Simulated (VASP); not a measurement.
# Ca8O7 (a cell with a defect) in VASP: single point with PBE

Aim: the single point of Ca8O7 (a cell with a defect) with PBE.

Everything below comes from runs of VASP 6.6.1. Logs are shortened: lines on timing, memory, paths and dates and some standing lists are left out, and cuts for length are marked.

### 1 The cell of the first run

The cell holds a defect, 15 atoms: a = 6.832 Å, b = 6.832 Å, c = 6.832 Å, α = 60.00°, β = 60.00°, γ = 60.00°.

### 2 Single point, PBE

INCAR

```
ALGO     = Normal         # electronic algorithm
EDIFF    = 1E-7           # SCF threshold, eV
ENCUT    = 520            # plane-wave cutoff, eV
GGA      = PE             # functional
ISIF     = 2              # what is computed and relaxed
ISMEAR   = 0              # smearing method
LASPH    = True           # aspherical terms in the spheres
LCHARG   = False          # write CHGCAR
LREAL    = Auto         
LWAVE    = False          # write WAVECAR
NBANDS   = 74             # bands
NELECT   = 120.0        
NELM     = 100            # most SCF steps
PREC     = Accurate       # precision mode
SIGMA    = 0.05           # smearing width, eV
```

KPOINTS

```
k-points
0
Gamma
  4 4 4
```

POSCAR

```
Ca8O7
1.0
    0.0000000000      4.8309190842     -4.8309190842
    4.8309190842      4.8309190842      0.0000000000
    4.8309190842      0.0000000000     -4.8309190842
Ca O
8 7
Direct
    0.5215913279      0.4999999913     -0.0215912331
    0.5482575787      0.0000000000     -0.0482574839
    1.0065613634      0.4768259331      0.0065613809
    1.0065613634      0.0100514000      0.0065613809
    0.4934386104      0.5231741530      0.4934386104
    0.4934387139     -0.0100514000      0.4934385069
    0.9784086460      0.5000000948      0.5215912244
    0.9517423952      0.0000001035      0.5482574752
    0.2500000474      0.0000000000      0.2500000474
    0.7858684722      0.7350586789      0.2440142299
    0.7141315017      0.2649414072      0.2559857614
    0.2440142299      0.7350586789      0.7858684722
    0.2559857614      0.2649414072      0.7141315017
    0.7500000387      0.7322719421      0.7500000387
    0.7500000387      0.2677278335      0.7500000387
```

Potentials or basis: VASP PAW PBE potentials, release 64 (Ca_sv, O).

The run is started by

```
> cat potpaw_PBE.64/Ca_sv/POTCAR potpaw_PBE.64/O/POTCAR > POTCAR
> mpirun -np 1 vasp_std > vasp.out
```

OUTCAR:

```text
EDIFF = 1E-7
   ENCUT = 520
   GGA = PE
   ISIF = 2
   ISMEAR = 0
   LASPH = True
   LREAL = Auto
   NELECT = 120.0
   NELM = 100
   PREC = Accurate

 ion  position               nearest neighbor table
   1  0.522  0.500  0.978-  14 2.23  15 2.23  11 2.29  12 2.29   7 3.12
   2  0.548  0.000  0.952-   9 2.04  15 2.29  14 2.29  10 2.57  13 2.57   8 2.76
   3  0.007  0.477  0.007-  10 2.40  12 2.40  11 2.45  13 2.45  14 2.48
   4  0.007  0.010  0.007-  10 2.40  12 2.40  11 2.45  13 2.45  15 2.48
   5  0.493  0.523  0.493-  11 2.40  13 2.40  12 2.45  10 2.45  15 2.48
   6  0.493  0.990  0.493-  11 2.40  13 2.40  10 2.45  12 2.45  14 2.48
   7  0.978  0.500  0.522-  14 2.23  15 2.23  10 2.29  13 2.29   1 3.12
   8  0.952  0.000  0.548-   9 2.04  15 2.29  14 2.29  11 2.57  12 2.57   2 2.76
   9  0.250  0.000  0.250-   2 2.04   8 2.04
  10  0.786  0.735  0.244-   7 2.29   3 2.40   4 2.40   6 2.45   5 2.45   2 2.57
  11  0.714  0.265  0.256-   1 2.29   5 2.40   6 2.40   3 2.45   4 2.45   8 2.57
  12  0.244  0.735  0.786-   1 2.29   3 2.40   4 2.40   5 2.45   6 2.45   8 2.57
  13  0.256  0.265  0.714-   7 2.29   5 2.40   6 2.40   3 2.45   4 2.45   2 2.57
  14  0.750  0.732  0.750-   1 2.23   7 2.23   8 2.29   2 2.29   3 2.48   6 2.48
  15  0.750  0.268  0.750-   7 2.23   1 2.23   2 2.29   8 2.29   4 2.48   5 2.48

  LATTYP: Found a face centered cubic cell.
 ALAT       =     9.6618381684

  Lattice vectors:

 A1 = (   0.0000000000,   4.8309190842,  -4.8309190842)
 A2 = (   4.8309190842,   4.8309190842,   0.0000000000)
 A3 = (   4.8309190842,   0.0000000000,  -4.8309190842)

Analysis of symmetry for initial positions (statically):
=====================================================================
 Subroutine PRICEL returns:
 Original cell was already a primitive cell.

 Routine SETGRP: Setting up the symmetry group for a
 face centered cubic supercell.

 Subroutine GETGRP returns: Found  8 space group operations
 (whereof  2 operations were pure point group operations)
 out of a pool of 48 trial point group operations.

The static configuration has the point symmetry C_1h.
 The point group associated with its full space group is D_2h.

Analysis of symmetry for dynamics (positions and initial velocities):
=====================================================================
 Subroutine PRICEL returns:
 Original cell was already a primitive cell.

 Routine SETGRP: Setting up the symmetry group for a
 face centered cubic supercell.

 Subroutine GETGRP returns: Found  8 space group operations
 (whereof  2 operations were pure point group operations)
 out of a pool of 48 trial point group operations.

The dynamic configuration has the point symmetry C_1h.
 The point group associated with its full space group is D_2h.

 Subroutine INISYM returns: Found  8 space group operations
 (whereof  2 operations are pure point group operations),
 and found     1 'primitive' translations

----------------------------------------------------------------------------------------

                                     Primitive cell

  volume of cell :     225.4858

  direct lattice vectors                    reciprocal lattice vectors
     0.000000000  4.830919084 -4.830919084    -0.103499974  0.103499974 -0.103499974
     4.830919084  4.830919084  0.000000000     0.103499974  0.103499974  0.103499974
     4.830919084  0.000000000 -4.830919084     0.103499974 -0.103499974 -0.103499974

  length of vectors
     6.831951288  6.831951288  6.831951288     0.179267214  0.179267214  0.179267214

  position of ions in fractional coordinates (direct lattice)
     0.521591328  0.499999991  0.978408767
     0.548257579  0.000000000  0.951742516
     0.006561363  0.476825933  0.006561381
     0.006561363  0.010051400  0.006561381
     0.493438610  0.523174153  0.493438610
     0.493438714  0.989948600  0.493438507
     0.978408646  0.500000095  0.521591224
     0.951742395  0.000000103  0.548257475
     0.250000047  0.000000000  0.250000047
     0.785868472  0.735058679  0.244014230
     0.714131502  0.264941407  0.255985761
     0.244014230  0.735058679  0.785868472
     0.255985761  0.264941407  0.714131502
     0.750000039  0.732271942  0.750000039
     0.750000039  0.267727833  0.750000039

  ion indices of the primitive-cell ions
   primitive index   ion index
                 1           1
                 2           2
                 3           3
                 4           4
                 5           5
                 6           6
                 7           7
                 8           8
                 9           9
                10          10
                11          11
                12          12
                13          13
                14          14
                15          15

----------------------------------------------------------------------------------------

 KPOINTS: k-points

Automatic generation of k-mesh.
 Grid dimensions read from file:
 generate k-points for:    4    4    4

 Generating k-lattice:

  Cartesian coordinates                     Fractional coordinates (reciprocal lattice)
    -0.025874994  0.025874994 -0.025874994     0.250000000  0.000000000  0.000000000
     0.025874994  0.025874994  0.025874994     0.000000000  0.250000000  0.000000000
     0.025874994 -0.025874994 -0.025874994     0.000000000  0.000000000  0.250000000

  Length of vectors
     0.044816803  0.044816803  0.044816803

  Shift w.r.t. Gamma in fractional coordinates (k-lattice)
     0.000000000  0.000000000  0.000000000

 Subroutine IBZKPT returns following result:
 ===========================================

 Found     18 irreducible k-points:

 Following reciprocal coordinates:
            Coordinates               Weight
  0.000000  0.000000  0.000000      1.000000
  0.250000  0.000000  0.000000      4.000000
  0.000000  0.250000  0.000000      4.000000
  0.500000  0.000000  0.000000      2.000000
  0.000000  0.500000  0.000000      2.000000
  0.250000  0.250000  0.000000      4.000000
[... 10 lines left out ...]
 -0.250000  0.500000  0.250000      2.000000
  0.250000 -0.250000  0.500000      4.000000
   k-points           NKPTS =     18   k-points in BZ     NKDIM =     18   number of bands    NBANDS=     74
   number of dos      NEDOS =    301   number of ions     NIONS =     15
   total plane-waves  NPLWV = 157464
   dimension x,y,z NGX =    54 NGY =   54 NGZ =   54
   dimension x,y,z NGXF=   108 NGYF=  108 NGZF=  108
   ions per type =               8   7
   NGX,Y,Z   is equivalent  to a cutoff of  13.14, 13.14, 13.14 a.u.
   NGXF,Y,Z  is equivalent  to a cutoff of  26.28, 26.28, 26.28 a.u.
 SYSTEM =  unknown system
   PREC   = accura    normal or accurate (medium, high low for compatibility)
   ISTART =      0    job   : 0-new  1-cont  2-samecut
   ICHARG =      2    charge: 1-file 2-atom 10-const
   ISPIN  =      1    spin polarized calculation?
   LNONCOLLINEAR =      F non collinear calculations
   LSORBIT =      F    spin-orbit coupling
   LASPH  =      T    aspherical Exc in radial PAW
   ENCUT  =  520.0 eV  38.22 Ry    6.18 a.u.  12.70 12.70 12.70*2*pi/ulx,y,z
   NELM   =    100;   NELMIN=  2; NELMDL= -5     # of ELM steps
   EDIFF  = 0.1E-06   stopping-criterion for ELM
   LREAL  =      T    real-space projection
   EDIFFG = 0.1E-05   stopping-criterion for IOM
   NSW    =      0    number of steps for IOM
   IBRION =     -1    ionic relax: 0-MD 1-quasi-New 2-CG
   NFREE  =      0    steps in history (QN), initial steepest desc. (CG)
   ISIF   =      2    stress and relaxation
   ISYM   =      2    0-nonsym 1-usesym 2-fastsym
   POTIM  = 0.5000    time-step for ionic-motion
   TEBEG  =    0.0;   TEEND  =   0.0 temperature during run
   PSTRESS=    0.0 pullay stress
   NELECT =     120.0000    total number of electrons
   NUPDOWN=      -1.0000    fix difference up-down
   EMIN   =  10.00;   EMAX   =-10.00  energy-range for DOS
   EFERMI =   0.00;   METHOD = LEGACY
   ISMEAR =     0;   SIGMA  =   0.05  broadening in eV -4-tet -1-fermi 0-gaus
   EFERMI_NEDOS =   21; number of points for ismear=-14 and -15
   IALGO  =     38    algorithm
   IMIX   =      4    mixing-type and parameters
     AMIX     =   0.40;   BMIX     =  1.00
     AMIX_MAG =   1.60;   BMIX_MAG =  1.00
  volume/ion in A,a.u.               =      15.03       101.44
  Fermi-wavevector in a.u.,A,eV,Ry     =   1.326668  2.507038 23.946895  1.760047
  Thomas-Fermi vector in A             =   2.456037
   LORBIT       =      0    0 simple, 1 ext, 2 COOP (PROOUT), +10 PAW based schemes
   GGA     = PE    functional components
   LHFCALC =     F    Hartree Fock is set to
   AEXX    =    0.0000 exact exchange contribution
   IVDW    =     0    specifies the selected vdW correction
   LEPSILON=     F    determine dielectric tensor
   LRPA    =     F    only Hartree local field effects (RPA)
 non-spin polarized calculation
 Gauss-broadening in eV      SIGMA  =   0.05
  energy-cutoff  :      520.00
  volume of cell :      225.49
 maximum number of plane-waves:      6102
 NGX is ok and might be reduce to    54

 number of electron     119.9999999 magnetization

 Free energy of the ion-electron system (eV)
  ---------------------------------------------------
  ext. energy  EPLUGINS =         0.00000000
  ---------------------------------------------------
  free energy    TOTEN  =       -97.90888067 eV

  energy without entropy =      -97.90888067  energy(sigma->0) =      -97.90888067

 E-fermi :   2.7330     XC(G=0):  -9.9275

 val. band max:        2.4322706814   @ k =   0.0000   0.0000   0.0000
 cond. band min:       4.5392473970   @ k =   0.0000   0.0000   0.0000
 fundamental gap:      2.1069767156
 Fermi energy:         2.7329852490

 k-point     1 :       0.0000    0.0000    0.0000
  band No.  band energies     occupation
      1     -35.5940      2.00000
      2     -35.5080      2.00000
      3     -35.5008      2.00000
      4     -35.4983      2.00000
      5     -35.4918      2.00000
      6     -35.4649      2.00000
[... 64 lines left out ...]
     71       8.5685      0.00000
     72       8.6153      0.00000

 k-point     2 :       0.2500    0.0000    0.0000
  band No.  band energies     occupation
      1     -35.5839      2.00000
      2     -35.5174      2.00000
      3     -35.5018      2.00000
      4     -35.4974      2.00000
      5     -35.4879      2.00000
      6     -35.4689      2.00000
[... 64 lines left out ...]
     71       8.6536      0.00000
     72       8.6756      0.00000

 k-point     3 :       0.0000    0.2500    0.0000
  band No.  band energies     occupation
      1     -35.5856      2.00000
      2     -35.5078      2.00000
      3     -35.5076      2.00000
      4     -35.4978      2.00000
      5     -35.4887      2.00000
      6     -35.4692      2.00000
[... 1114 lines left out ...]
     71       8.8002      0.00000
     72       8.8963      0.00000

 k-point    18 :       0.2500   -0.2500    0.5000
  band No.  band energies     occupation
      1     -35.5628      2.00000
      2     -35.5226      2.00000
      3     -35.5172      2.00000
      4     -35.4950      2.00000
      5     -35.4855      2.00000
      6     -35.4725      2.00000
[... 64 lines left out ...]
     71       8.6043      0.00000
     72       8.9673      0.00000
 [bands above 72 left out]

------------------------ aborting loop because EDIFF is reached ----------------------------------------

  FORCE on cell =-STRESS in cart. coord.  units (eV):
  Direction    XX          YY          ZZ          XY          YZ          ZX
  --------------------------------------------------------------------------------------
  -------------------------------------------------------------------------------------
  Total       -2.3012739     -2.3012739    -11.6943536     -6.8180504      0.0000000     -0.0000000
  in kB      -16.3515754    -16.3515754    -83.0935893    -48.4452835      0.0000000     -0.0000000
  external PRESSURE =     -38.5989133 kB  Pullay stress =       0.0000000 kB

 VOLUME and BASIS-vectors are now :
 -----------------------------------------------------------------------------
  energy-cutoff  :      520.00
  volume of cell :      225.49
      direct lattice vectors                 reciprocal lattice vectors
     0.000000000  4.830919084 -4.830919084    -0.103499974  0.103499974 -0.103499974
     4.830919084  4.830919084  0.000000000     0.103499974  0.103499974  0.103499974
     4.830919084  0.000000000 -4.830919084     0.103499974 -0.103499974 -0.103499974

 POSITION                                       TOTAL-FORCE (eV/Angst)
 -----------------------------------------------------------------------------------
      7.14207      4.93523     -7.24638         0.039646     -0.039646      0.000000
      4.59779      2.64859     -7.24638        -0.028721      0.028721      0.000000
      2.33521      2.33520     -0.06339        -0.000972     -0.000972     -0.014759
      0.08026      0.08025     -0.06339         0.000972      0.000972     -0.014759
      4.91117      4.91117     -4.76752         0.000972      0.000972      0.014759
      7.16612      7.16612     -4.76752        -0.000972     -0.000972      0.014759
      4.93523      7.14207     -7.24638        -0.039646      0.039646      0.000000
      2.64859      4.59779     -7.24638         0.028721     -0.028721      0.000000
      1.20773      1.20773     -2.41546        -0.000000      0.000000      0.000000
      4.72982      7.34748     -4.97528        -0.000028      0.000028      0.020633
      2.51656      4.72982     -4.68656         0.000028     -0.000028     -0.020633
      7.34748      4.72982     -4.97528         0.000028     -0.000028      0.020633
      4.72982      2.51656     -4.68656        -0.000028      0.000028     -0.020633
      7.16074      7.16074     -7.24638         0.006809      0.006809      0.000000
      4.91656      4.91656     -7.24638        -0.006809     -0.006809      0.000000
 -----------------------------------------------------------------------------------
    total drift:                                0.000486     -0.000112     -0.001434

  FREE ENERGIE OF THE ION-ELECTRON SYSTEM (eV)
  ---------------------------------------------------
  free  energy   TOTEN  =       -97.9088806710 eV

  energy  without entropy=      -97.9088806710  energy(sigma->0) =      -97.90888067
```

Run time: 21 min. Hardware: 1 thread of Intel Xeon 8259CL, shared host; peak memory 0.5 GiB.

What came out:

```
Free energy   : -97.9089 eV
Largest force : 0.056 eV/Å
```

Forces in eV/Å, atoms in the order of the input:
```
Ca   0.040 -0.040  0.000
Ca  -0.029  0.029  0.000
Ca  -0.001 -0.001 -0.015
Ca   0.001  0.001 -0.015
Ca   0.001  0.001  0.015
Ca  -0.001 -0.001  0.015
Ca  -0.040  0.040  0.000
Ca   0.029 -0.029  0.000
O    0.000  0.000  0.000
O    0.000  0.000  0.021
O    0.000  0.000 -0.021
O    0.000  0.000  0.021
O    0.000  0.000 -0.021
O    0.007  0.007  0.000
O   -0.007 -0.007  0.000
```

Caveat: the cell carries a net charge on a neutralising background, which shifts energy and pressure; the cell is charged against a uniform background, so pressure and absolute levels hang on convention.
